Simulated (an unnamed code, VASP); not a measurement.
**Hg in VASP and in the unnamed code**

The input INCAR:

```
SYSTEM = Hg
PREC = Accurate ; ENCUT = 500
EDIFF = 1E-6 ; ISMEAR = -1
SIGMA = 0.1 ; LREAL = .FALSE.
LASPH = .TRUE. ; NELM = 120
ALGO = Normal ; ISIF = 2
LWAVE = .FALSE. ; LCHARG = .TRUE.
LELF = .TRUE. ; LVHAR = .TRUE.
NBANDS = 16 ; GGA_COMPAT = .FALSE.
```

KPOINTS

```
regular mesh
0
G
  12 12 12
  0 0 0
```

File POSCAR:

```
Hg
1.0
    1.7463233735      1.0082402698      2.1478810803
   -1.7463233735      1.0082402698      2.1478810803
    0.0000000000     -2.0164805396      2.1478810803
Hg
1
Direct
    0.0000000000      1.0000000000      0.0000000000
```

Input for the unnamed code:

```yaml
crystal:
  lattice:
    - [1.7463233735, 1.0082402698, 2.1478810803]
    - [-1.7463233735, 1.0082402698, 2.1478810803]
    - [0.0, -2.0164805396, 2.1478810803]
  atoms:
    - { symbol: Hg, position: [0.0, 1.0, 0.0] }
hamiltonian:
  xc: lda
  pseudopotentials:
    kind: paw
    paw:
      Hg: "pseudopotentials/Hg.paw"
basis:
  ecutwfc: 420
  fft_grid_basis: typed
kpoints:
  mp_grid: { grid: [12, 12, 12], shift: [0, 0, 0] }
magnetization:
  spin_polarized: false
scf:
  occupations: { method: fermi_dirac, width: 0.1 }
  lower_state_search: "off"
output:
  stress: true
  write_density: true
  write_potential: true
  elf: true
  volumetric_format: npy
```

Alike in both runs: task single point; functional LDA; k mesh 12 × 12 × 12; occupations fermi-dirac, width 0.1 eV; no spin polarisation.

|  | VASP | unnamed code |
| --- | --- | --- |
| version | VASP 6.6.1 | unnamed code |
| potentials or method | VASP PAW LDA potentials, release 64 (Hg_sv_GW), cutoff 500 eV | plane waves (420 eV) with PAW, scalar-relativistic |
| valence electrons in the cell | 20 | 20 |

```csv
,VASP,unnamed code,unnamed code less VASP
pressure (GPa),-1.0,0.1,+1.13
"traceless stress, the component that is largest in VASP (GPa)",0.26,0.11,-0.154
```

LDA's correlation is that of Perdew and Zunger in VASP and of Perdew and Wang (1992) in the unnamed code.

Spin-orbit coupling is off throughout.

Run times:

- unnamed code: 1.8 s of wall time on 2 threads of an Arm Neoverse V2, started by `dft run input.yaml --threads 2 --pin off --max-ram 5120MiB --backend cpu --events-out ev --progress --plain --runs-dir out`.

Each time is that of a single run on a shared host, so it is rough. A time includes anything else that the run computed. The unnamed code was a development build. These times show the scale of the cost.
